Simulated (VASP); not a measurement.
# NiO (Fm-3m) in VASP: single point with r2SCAN

Aim: the single point of NiO with r2SCAN.

Everything below comes from runs of VASP 6.6.1. Logs are shortened: lines on timing, memory, paths and dates and some standing lists are left out, and cuts for length are marked.

## (1) The cell of the first run

It takes space group Fm-3m (No. 225, cubic). The conventional cell has a = 4.170 Å, b = 4.170 Å, c = 4.170 Å, α = 90.00°, β = 90.00°, γ = 90.00°. Within 2.8 Å of Ni (site symmetry m-3m) lie 6 O at 2.08 Å. Within 2.8 Å of O (site symmetry m-3m) lie 6 Ni at 2.08 Å.

## (2) Single point, r2SCAN

File POSCAR:

```
NiO
1.0
    0.0000000000      2.0850000000      2.0850000000
    2.0850000000      0.0000000000      2.0850000000
    2.0850000000      2.0850000000      0.0000000000
Ni O
1 1
Direct
    0.0000000000      0.0000000000      0.0000000000
    0.5000000000      0.5000000000      0.5000000000
```

File INCAR.step1:

```
SYSTEM = NiO
  PREC = Accurate
  ENCUT = 660
  ISMEAR = -1
  SIGMA = 0.1
  LREAL = .FALSE.
  LASPH = .TRUE.
  NELM = 120
  NBANDS = 15
  GGA = PE
  ALGO = Normal
  EDIFF = 1E-5
  LWAVE = .TRUE.
  LCHARG = .FALSE.
  GGA_COMPAT = .FALSE.
```

File INCAR.step2:

```
SYSTEM = NiO
  PREC = Accurate
  ENCUT = 660
  EDIFF = 1E-6
  ISMEAR = -1
  SIGMA = 0.1
  LREAL = .FALSE.
  LASPH = .TRUE.
  NELM = 120
  ALGO = Normal
  ISIF = 2
  LWAVE = .FALSE.
  LCHARG = .FALSE.
  METAGGA = R2SCAN
  LMIXTAU = .TRUE.
  NBANDS = 15
  ISTART = 1
  GGA_COMPAT = .FALSE.
```

File KPOINTS:

```
regular mesh
0
G
  2 2 2
  0 0 0
```

Potentials or basis: VASP PAW PBE potentials, release 64 (Ni, O).

Run with:

```sh
> cat potpaw_PBE.64/Ni/POTCAR potpaw_PBE.64/O/POTCAR > POTCAR
> cp INCAR.step1 INCAR
> mpirun -np 1 vasp_std > vasp.out
> cp INCAR.step2 INCAR
> mpirun -np 1 vasp_std > vasp.out
```

OUTCAR:

```text
SYSTEM = NiO
   PREC = Accurate
   ENCUT = 660
   EDIFF = 1E-6
   ISMEAR = -1
   LREAL = .FALSE.
   LASPH = .TRUE.
   NELM = 120
   ISIF = 2
   METAGGA = R2SCAN
   ISTART = 1

 ion  position               nearest neighbor table
   1  0.000  0.000  0.000-   2 2.08   2 2.08   2 2.08   2 2.08   2 2.08   2 2.08
   2  0.500  0.500  0.500-   1 2.08   1 2.08   1 2.08   1 2.08   1 2.08   1 2.08

  LATTYP: Found a face centered cubic cell.
 ALAT       =     4.1700000000

  Lattice vectors:

 A1 = (   0.0000000000,   2.0850000000,   2.0850000000)
 A2 = (   2.0850000000,   0.0000000000,   2.0850000000)
 A3 = (   2.0850000000,   2.0850000000,   0.0000000000)

Analysis of symmetry for initial positions (statically):
=====================================================================
 Subroutine PRICEL returns:
 Original cell was already a primitive cell.

 Routine SETGRP: Setting up the symmetry group for a
 face centered cubic supercell.

 Subroutine GETGRP returns: Found 48 space group operations
 (whereof 48 operations were pure point group operations)
 out of a pool of 48 trial point group operations.

The static configuration has the point symmetry O_h .

Analysis of symmetry for dynamics (positions and initial velocities):
=====================================================================
 Subroutine PRICEL returns:
 Original cell was already a primitive cell.

 Routine SETGRP: Setting up the symmetry group for a
 face centered cubic supercell.

 Subroutine GETGRP returns: Found 48 space group operations
 (whereof 48 operations were pure point group operations)
 out of a pool of 48 trial point group operations.

The dynamic configuration has the point symmetry O_h .

 Subroutine INISYM returns: Found 48 space group operations
 (whereof 48 operations are pure point group operations),
 and found     1 'primitive' translations

----------------------------------------------------------------------------------------

                                     Primitive cell

  volume of cell :      18.1279

  direct lattice vectors                    reciprocal lattice vectors
     0.000000000  2.085000000  2.085000000    -0.239808153  0.239808153  0.239808153
     2.085000000  0.000000000  2.085000000     0.239808153 -0.239808153  0.239808153
     2.085000000  2.085000000  0.000000000     0.239808153  0.239808153 -0.239808153

  length of vectors
     2.948635278  2.948635278  2.948635278     0.415359906  0.415359906  0.415359906
[... 67 lines left out ...]
   POTIM  = 0.5000    time-step for ionic-motion
   TEBEG  =    0.0;   TEEND  =   0.0 temperature during run
   PSTRESS=    0.0 pullay stress
   NELECT =      16.0000    total number of electrons
   NUPDOWN=      -1.0000    fix difference up-down
   EMIN   =  10.00;   EMAX   =-10.00  energy-range for DOS
   EFERMI =   0.00;   METHOD = LEGACY
   ISMEAR =    -1;   SIGMA  =   0.10  broadening in eV -4-tet -1-fermi 0-gaus
   EFERMI_NEDOS =   21; number of points for ismear=-14 and -15
   IALGO  =     38    algorithm
   IMIX   =      4    mixing-type and parameters
     AMIX     =   0.40;   BMIX     =  1.00
     AMIX_MAG =   1.60;   BMIX_MAG =  1.00
  volume/ion in A,a.u.               =       9.06        61.17
  Fermi-wavevector in a.u.,A,eV,Ry     =   1.570358  2.967547 33.552312  2.466025
  Thomas-Fermi vector in A             =   2.672104
   LORBIT       =      0    0 simple, 1 ext, 2 COOP (PROOUT), +10 PAW based schemes
   METAGGA = R2SCAN    functional components
   LHFCALC =     F    Hartree Fock is set to
   AEXX    =    0.0000 exact exchange contribution
   IVDW    =     0    specifies the selected vdW correction
   LEPSILON=     F    determine dielectric tensor
   LRPA    =     F    only Hartree local field effects (RPA)
 non-spin polarized calculation
  energy-cutoff  :      660.00
  volume of cell :       18.13
 maximum number of plane-waves:       725
 NGX is ok and might be reduce to    28
   NGX = 13   NGY = 13   NGZ = 13

 number of electron      15.9999996 magnetization

 Free energy of the ion-electron system (eV)
  ---------------------------------------------------
  ext. energy  EPLUGINS =         0.00000000
  ---------------------------------------------------
  free energy    TOTEN  =       -19.64540790 eV

  energy without entropy =      -19.64513400  energy(sigma->0) =      -19.64527095

 E-fermi :   8.4997     XC(G=0): -13.3896

 val. band max:        7.6341565510   @ k =   0.5000   0.5000   0.0000
 cond. band min:       9.4606283395   @ k =   0.5000   0.0000   0.0000
 fundamental gap:      1.8264717886
 Fermi energy:         8.4996742824

 k-point     1 :       0.0000    0.0000    0.0000
  band No.  band energies     occupation
      1     -13.8717      2.00000
      2       4.4115      2.00000
      3       4.4115      2.00000
      4       4.4115      2.00000
      5       5.9862      2.00000
      6       5.9862      2.00000
      7       5.9863      2.00000
      8       6.6957      2.00000
      9       6.6958      2.00000
     10       9.9646      0.00000
     11      26.4099      0.00000
     12      27.6468      0.00000
     13      27.6468      0.00000
     14      27.6468      0.00000
[... 23 lines left out ...]
      2       0.5594      2.00000
      3       3.1211      2.00000
      4       3.1211      2.00000
      5       5.0262      2.00000
      6       7.0745      2.00000
      7       7.0745      2.00000
      8       7.1023      2.00000
      9       7.6342      1.99965
     10      14.8980      0.00000
     11      19.2117      0.00000
     12      20.8462      0.00000
     13      25.6348      0.00000
     14      25.6348      0.00000
     15      37.7943      0.00000

------------------------ aborting loop because EDIFF is reached ----------------------------------------

  FORCE on cell =-STRESS in cart. coord.  units (eV):
  Direction    XX          YY          ZZ          XY          YZ          ZX
  --------------------------------------------------------------------------------------
  -------------------------------------------------------------------------------------
  Total       -1.8348828     -1.8348828     -1.8348828     -0.0000000      0.0000000      0.0000000
  in kB     -162.1700787   -162.1700787   -162.1700787     -0.0000000      0.0000000      0.0000000
  external PRESSURE =    -162.1700787 kB  Pullay stress =       0.0000000 kB

 VOLUME and BASIS-vectors are now :
 -----------------------------------------------------------------------------
  energy-cutoff  :      660.00
  volume of cell :       18.13
      direct lattice vectors                 reciprocal lattice vectors
     0.000000000  2.085000000  2.085000000    -0.239808153  0.239808153  0.239808153
     2.085000000  0.000000000  2.085000000     0.239808153 -0.239808153  0.239808153
     2.085000000  2.085000000  0.000000000     0.239808153  0.239808153 -0.239808153

 POSITION                                       TOTAL-FORCE (eV/Angst)
 -----------------------------------------------------------------------------------
      0.00000      0.00000      0.00000        -0.000000     -0.000000      0.000000
      2.08500      2.08500      2.08500         0.000000      0.000000     -0.000000
 -----------------------------------------------------------------------------------
    total drift:                                0.000000      0.000000      0.000000

  FREE ENERGIE OF THE ION-ELECTRON SYSTEM (eV)
  ---------------------------------------------------
  free  energy   TOTEN  =       -19.6454079026 eV

  energy  without entropy=      -19.6451339971  energy(sigma->0) =      -19.64527095
```

Run time: 33 s. Hardware: 1 thread of Intel Xeon Platinum 8259CL at 2.50GHz (Skylake/Cascade Lake), shared host; peak memory 0.15 GiB.

What came out:

```
Free energy            : -19.6454 eV
Pressure               : -16.2 GPa
Band gap on the k mesh : zero (band 8 reaches 9.46 eV, above the bottom of band 9 at 6.70 eV)
```

Levels at points of the mesh, in eV from the Fermi level:
| k point | band 6 | band 7 | band 8 | band 9 | band 10 | band 11 | band 12 | band 13 |
| --- | --- | --- | --- | --- | --- | --- | --- | --- |
| (0.00, 0.00, 0.00) | -2.51 | -2.51 | -1.80 | -1.80 | 1.46 | 17.91 | 19.15 | 19.15 |
| (0.50, 0.00, 0.00) | -1.66 | -1.32 | 0.96 | 0.96 | 5.56 | 10.21 | 14.32 | 14.32 |
| (0.50, 0.50, 0.00) | -1.43 | -1.43 | -1.40 | -0.87 | 6.40 | 10.71 | 12.35 | 17.14 |

Caveat: the k points lie up to 1.30 Å⁻¹ apart; the PAW data sets were made with another functional, which shifts forces and pressure a little; the run has no spin polarisation; semilocal functionals often make such compounds metallic where correlation or magnetic order opens a gap, which also shifts bond lengths.
